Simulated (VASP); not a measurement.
# HoSiI4 (F-43m) in VASP: a series of runs, part 2 of 3

VASP 6.6.1.

**3. Single point, PBE**

This run uses another cell than the first one, of 34.94 Å³/atom.

The input, INCAR:

```
SYSTEM = HoSiI4
PREC = Accurate
ENCUT = 500
EDIFF = 1E-6
ISMEAR = 0
SIGMA = 0.2
LREAL = .FALSE.
LASPH = .TRUE.
NELM = 200
ALGO = Normal
ISIF = 2
LWAVE = .FALSE.
LCHARG = .FALSE.
GGA = PE
NBANDS = 30
GGA_COMPAT = .FALSE.
LMAXMIX = 6
```

The input, KPOINTS:

```
Automatic mesh
0
G
  3 3 3
  0 0 0
```

The input, POSCAR:

```
HoSiI4
1.0
    0.0000000000      4.7148714216      4.7148714216
    4.7148714216      0.0000000000      4.7148714216
    4.7148714216      4.7148714216      0.0000000000
Ho Si I
1 1 4
Direct
    0.0000000000      0.0000000000      0.0000000000
    0.7500000000      0.7500000000      0.7500000000
    0.8763609052      0.3745463649      0.3745463649
    0.3745463649      0.3745463649      0.3745463649
    0.3745463649      0.8763609052      0.3745463649
    0.3745463649      0.3745463649      0.8763609052
```

Potentials or basis: VASP PAW PBE potentials, release 64 (Ho_3, Si, I), 4f in core.

Started as:

```bash
$ cat potpaw_PBE.64/Ho_3/POTCAR potpaw_PBE.64/Si/POTCAR potpaw_PBE.64/I/POTCAR > POTCAR
$ mpirun -np 1 vasp_std > vasp.out
```

OUTCAR:

```text
SYSTEM = HoSiI4
   PREC = Accurate
   ENCUT = 500
   EDIFF = 1E-6
   ISMEAR = 0
   LREAL = .FALSE.
   LASPH = .TRUE.
   NELM = 200
   ISIF = 2
   GGA = PE

 ion  position               nearest neighbor table
   1  0.000  0.000  0.000-
   2  0.750  0.750  0.750-
   3  0.876  0.375  0.375-   4 3.32   5 3.32   6 3.32   5 3.35   6 3.35   4 3.35
   4  0.375  0.375  0.375-   3 3.32   5 3.32   6 3.32   3 3.35   5 3.35   6 3.35
   5  0.375  0.876  0.375-   3 3.32   4 3.32   6 3.32   3 3.35   6 3.35   4 3.35
   6  0.375  0.375  0.876-   3 3.32   4 3.32   5 3.32   5 3.35   3 3.35   4 3.35

  LATTYP: Found a face centered cubic cell.
 ALAT       =     9.4297428432

  Lattice vectors:

 A1 = (   0.0000000000,   4.7148714216,   4.7148714216)
 A2 = (   4.7148714216,   0.0000000000,   4.7148714216)
 A3 = (   4.7148714216,   4.7148714216,   0.0000000000)

Analysis of symmetry for initial positions (statically):
=====================================================================
 Subroutine PRICEL returns:
 Original cell was already a primitive cell.

 Routine SETGRP: Setting up the symmetry group for a
 face centered cubic supercell.

 Subroutine GETGRP returns: Found 24 space group operations
 (whereof 24 operations were pure point group operations)
 out of a pool of 48 trial point group operations.

The static configuration has the point symmetry T_d .

Analysis of symmetry for dynamics (positions and initial velocities):
=====================================================================
 Subroutine PRICEL returns:
 Original cell was already a primitive cell.

 Routine SETGRP: Setting up the symmetry group for a
 face centered cubic supercell.

 Subroutine GETGRP returns: Found 24 space group operations
 (whereof 24 operations were pure point group operations)
[... 108 lines left out ...]
     AMIX     =   0.40;   BMIX     =  1.00
     AMIX_MAG =   1.60;   BMIX_MAG =  1.00
  volume/ion in A,a.u.               =      34.94       235.77
  Fermi-wavevector in a.u.,A,eV,Ry     =   0.950290  1.795788 12.286762  0.903052
  Thomas-Fermi vector in A             =   2.078653
   LORBIT       =      0    0 simple, 1 ext, 2 COOP (PROOUT), +10 PAW based schemes
   GGA     = PE    functional components
   LHFCALC =     F    Hartree Fock is set to
   AEXX    =    0.0000 exact exchange contribution
   IVDW    =     0    specifies the selected vdW correction
   LEPSILON=     F    determine dielectric tensor
   LRPA    =     F    only Hartree local field effects (RPA)
 non-spin polarized calculation
 Gauss-broadening in eV      SIGMA  =   0.20
  energy-cutoff  :      500.00
  volume of cell :      209.62
 maximum number of plane-waves:      5365
 NGX is ok and might be reduce to    50
   NGX = 25   NGY = 25   NGZ = 25

 number of electron      40.9999996 magnetization

 Free energy of the ion-electron system (eV)
  ---------------------------------------------------
  ext. energy  EPLUGINS =         0.00000000
  ---------------------------------------------------
  free energy    TOTEN  =       -11.60031740 eV

  energy without entropy =      -11.36483155  energy(sigma->0) =      -11.48257447

 E-fermi :   4.7702     XC(G=0):  -8.9320

 val. band max:        4.7280559141   @ k =  -0.3333   0.3333   0.0000
 cond. band min:       4.7816443113   @ k =   0.3333   0.0000   0.0000
 fundamental gap:      0.0535883972
 Fermi energy:         4.7702048603

 k-point     1 :       0.0000    0.0000    0.0000
  band No.  band energies     occupation
      1     -21.7551      2.00000
      2     -21.7551      2.00000
      3     -21.7551      2.00000
      4      -9.7451      2.00000
      5      -7.6885      2.00000
      6      -7.6885      2.00000
[... 121 lines left out ...]
     29       6.6661      0.00000
     30       8.9252      0.00000

------------------------ aborting loop because EDIFF is reached ----------------------------------------

  FORCE on cell =-STRESS in cart. coord.  units (eV):
  Direction    XX          YY          ZZ          XY          YZ          ZX
  --------------------------------------------------------------------------------------
  -------------------------------------------------------------------------------------
  Total        0.0087446      0.0087446      0.0087446      0.0000000      0.0000000      0.0000000
  in kB        0.0668363      0.0668363      0.0668363      0.0000000      0.0000000      0.0000000
  external PRESSURE =       0.0668363 kB  Pullay stress =       0.0000000 kB

 VOLUME and BASIS-vectors are now :
 -----------------------------------------------------------------------------
  energy-cutoff  :      500.00
  volume of cell :      209.62
      direct lattice vectors                 reciprocal lattice vectors
     0.000000000  4.714871422  4.714871422    -0.106047431  0.106047431  0.106047431
     4.714871422  0.000000000  4.714871422     0.106047431 -0.106047431  0.106047431
     4.714871422  4.714871422  0.000000000     0.106047431  0.106047431 -0.106047431

 POSITION                                       TOTAL-FORCE (eV/Angst)
 -----------------------------------------------------------------------------------
      0.00000      0.00000      0.00000        -0.000000     -0.000000     -0.000000
      7.07231      7.07231      7.07231        -0.000000     -0.000000     -0.000000
      3.53188      5.89787      5.89787         0.044293     -0.044293     -0.044293
      3.53188      3.53188      3.53188         0.044293      0.044293      0.044293
      5.89787      3.53188      5.89787        -0.044293      0.044293     -0.044293
      5.89787      5.89787      3.53188        -0.044293     -0.044293      0.044293
 -----------------------------------------------------------------------------------
    total drift:                                0.000001      0.000001      0.000001

  FREE ENERGIE OF THE ION-ELECTRON SYSTEM (eV)
  ---------------------------------------------------
  free  energy   TOTEN  =       -11.6003173952 eV

  energy  without entropy=      -11.3648315467  energy(sigma->0) =      -11.48257447
```

stdout:

```text
POSCAR found type information on POSCAR HoSiI
 POSCAR found :  3 types and       6 ions
 scaLAPACK will be used
 LDA part: xc-table for (Slater+PW92), standard interpolation
 POSCAR, INCAR and KPOINTS ok, starting setup
 FFT: planning ... GRIDC
 FFT: planning ... GRID_SOFT
 FFT: planning ... GRID
 WAVECAR not read
 entering main loop
```

It took 28 s on 1 thread of Intel Xeon 6975P-C (Granite Rapids), shared host; peak memory 0.35 GiB.

Results:

* Free energy: -11.6003 eV
* Pressure: 0.0 GPa
* Largest force: 0.077 eV/Å
* Band gap on the k mesh: zero (an odd number of electrons rules out a gap without spin polarisation)

Forces on the atoms (eV/Å):
```
Ho   0.000  0.000  0.000
Si   0.000  0.000  0.000
I    0.044 -0.044 -0.044
I    0.044  0.044  0.044
I   -0.044  0.044 -0.044
I   -0.044 -0.044  0.044
```

Levels at points of the mesh, in eV from the Fermi level:
| k point | band 18 | band 19 | band 20 | band 21 | band 22 | band 23 | band 24 | band 25 |
| --- | --- | --- | --- | --- | --- | --- | --- | --- |
| (0.00, 0.00, 0.00) | -0.49 | -0.49 | -0.49 | -0.15 | 0.45 | 0.45 | 0.45 | 1.59 |

Caveat: the k points lie up to 0.38 Å⁻¹ apart, too coarse for converged energies and pressures of a metal; spin-orbit coupling is left out, which moves the levels of the heavy elements; the 4f electrons are frozen in the core, so they carry no moment and show no levels; an odd number of electrons without spin polarisation forces a metal; a magnetic or distorted state may lie lower; the run has no spin polarisation. Spin polarisation is off, so any magnetic state and its effect on volume and gap are missing.

**4. Single point, PBE**

This run uses another cell than the first one, of 36.00 Å³/atom.

The input, INCAR:

```
SYSTEM = HoSiI4
PREC = Accurate ; ENCUT = 500
EDIFF = 1E-6 ; ISMEAR = 0
SIGMA = 0.2 ; LREAL = .False.
LASPH = .True. ; NELM = 200
ALGO = Normal ; ISIF = 2
LWAVE = .False. ; LCHARG = .False.
GGA = PE ; NBANDS = 30
GGA_COMPAT = .False. ; LMAXMIX = 6
```

The input, KPOINTS:

```
regular mesh
0
Gamma
  3 3 3
  0 0 0
```

The input, POSCAR:

```
HoSiI4
1.0
    0.0000000000      4.7623755484      4.7623755484
    4.7623755484      0.0000000000      4.7623755484
    4.7623755484      4.7623755484      0.0000000000
Ho Si I
1 1 4
Direct
    0.7500000000      0.7500000000      0.7500000000
    0.0000000000      0.0000000000      0.0000000000
    0.8740679228      0.3753106924      0.3753106924
    0.3753106924      0.3753106924      0.3753106924
    0.3753106924      0.8740679228      0.3753106924
    0.3753106924      0.3753106924      0.8740679228
```

Potentials or basis: VASP PAW PBE potentials, release 64 (Ho_3, Si, I), 4f in core.

Started as:

```bash
$ cat potpaw_PBE.64/Ho_3/POTCAR potpaw_PBE.64/Si/POTCAR potpaw_PBE.64/I/POTCAR > POTCAR
$ mpirun -np 1 vasp_std > vasp.out
```

OUTCAR:

```text
SYSTEM = HoSiI4
   PREC = Accurate
   ENCUT = 500
   EDIFF = 1E-6
   ISMEAR = 0
   LREAL = .False.
   LASPH = .True.
   NELM = 200
   ISIF = 2
   GGA = PE

 ion  position               nearest neighbor table
   1  0.750  0.750  0.750-
   2  0.000  0.000  0.000-
   3  0.874  0.375  0.375-   4 3.36   5 3.36   6 3.36   4 3.38   6 3.38   5 3.38
   4  0.375  0.375  0.375-   3 3.36   5 3.36   6 3.36   6 3.38   5 3.38   3 3.38
   5  0.375  0.874  0.375-   3 3.36   4 3.36   6 3.36   6 3.38   4 3.38   3 3.38
   6  0.375  0.375  0.874-   3 3.36   4 3.36   5 3.36   4 3.38   5 3.38   3 3.38

  LATTYP: Found a face centered cubic cell.
 ALAT       =     9.5247510968

  Lattice vectors:

 A1 = (   0.0000000000,   4.7623755484,   4.7623755484)
 A2 = (   4.7623755484,   0.0000000000,   4.7623755484)
 A3 = (   4.7623755484,   4.7623755484,   0.0000000000)

Analysis of symmetry for initial positions (statically):
=====================================================================
 Subroutine PRICEL returns:
 Original cell was already a primitive cell.

[... 158 lines left out ...]

 val. band max:        4.4177548769   @ k =  -0.3333   0.3333   0.0000
 cond. band min:       4.4749456243   @ k =   0.3333   0.0000   0.0000
 fundamental gap:      0.0571907474
 Fermi energy:         4.4646496106

 k-point     1 :       0.0000    0.0000    0.0000
  band No.  band energies     occupation
      1     -22.1423      2.00000
      2     -22.1423      2.00000
      3     -22.1423      2.00000
      4      -9.8339      2.00000
      5      -7.9069      2.00000
      6      -7.9069      2.00000
[... 121 lines left out ...]
     29       6.2759      0.00000
     30       8.5834      0.00000

------------------------ aborting loop because EDIFF is reached ----------------------------------------

  FORCE on cell =-STRESS in cart. coord.  units (eV):
  Direction    XX          YY          ZZ          XY          YZ          ZX
  --------------------------------------------------------------------------------------
  -------------------------------------------------------------------------------------
  Total       -0.8797642     -0.8797642     -0.8797642     -0.0000000     -0.0000000      0.0000000
  in kB       -6.5249315     -6.5249315     -6.5249315     -0.0000000     -0.0000000      0.0000000
  external PRESSURE =      -6.5249315 kB  Pullay stress =       0.0000000 kB

 VOLUME and BASIS-vectors are now :
 -----------------------------------------------------------------------------
  energy-cutoff  :      500.00
  volume of cell :      216.02
      direct lattice vectors                 reciprocal lattice vectors
     0.000000000  4.762375548  4.762375548    -0.104989620  0.104989620  0.104989620
     4.762375548  0.000000000  4.762375548     0.104989620 -0.104989620  0.104989620
     4.762375548  4.762375548  0.000000000     0.104989620  0.104989620 -0.104989620

 POSITION                                       TOTAL-FORCE (eV/Angst)
 -----------------------------------------------------------------------------------
      7.14356      7.14356      7.14356        -0.000000     -0.000000     -0.000000
      0.00000      0.00000      0.00000        -0.000000     -0.000000     -0.000000
      3.57474      5.95001      5.95001        -0.017945      0.017945      0.017945
      3.57474      3.57474      3.57474        -0.017945     -0.017945     -0.017945
      5.95001      3.57474      5.95001         0.017945     -0.017945      0.017945
      5.95001      5.95001      3.57474         0.017945      0.017945     -0.017945
 -----------------------------------------------------------------------------------
    total drift:                               -0.000000     -0.000000     -0.000000

  FREE ENERGIE OF THE ION-ELECTRON SYSTEM (eV)
  ---------------------------------------------------
  free  energy   TOTEN  =       -11.5876413532 eV

  energy  without entropy=      -11.3446220049  energy(sigma->0) =      -11.46613168
```

Wall time 30 s (1 thread of Intel Xeon 6975P-C (Granite Rapids), shared host); peak memory 0.35 GiB.

Results:

| Quantity | Value |
| --- | --- |
| Free energy | -11.5876 eV |
| Pressure | -0.7 GPa |
| Largest force | 0.031 eV/Å |
| Band gap on the k mesh | zero (an odd number of electrons rules out a gap without spin polarisation) |

Forces in eV/Å, atoms in the order of the input:
```
Ho   0.000  0.000  0.000
Si   0.000  0.000  0.000
I   -0.018  0.018  0.018
I   -0.018 -0.018 -0.018
I    0.018 -0.018  0.018
I    0.018  0.018 -0.018
```

Caveat: the k points lie up to 0.38 Å⁻¹ apart, too coarse for converged energies and pressures of a metal; spin-orbit coupling is left out, which moves the levels of the heavy elements; the 4f electrons are frozen in the core, so they carry no moment and show no levels; an odd number of electrons without spin polarisation forces a metal; a magnetic or distorted state may lie lower; the run has no spin polarisation. Spin polarisation is off, so any magnetic state and its effect on volume and gap are missing.

(Part 2 of 3 ends here.)
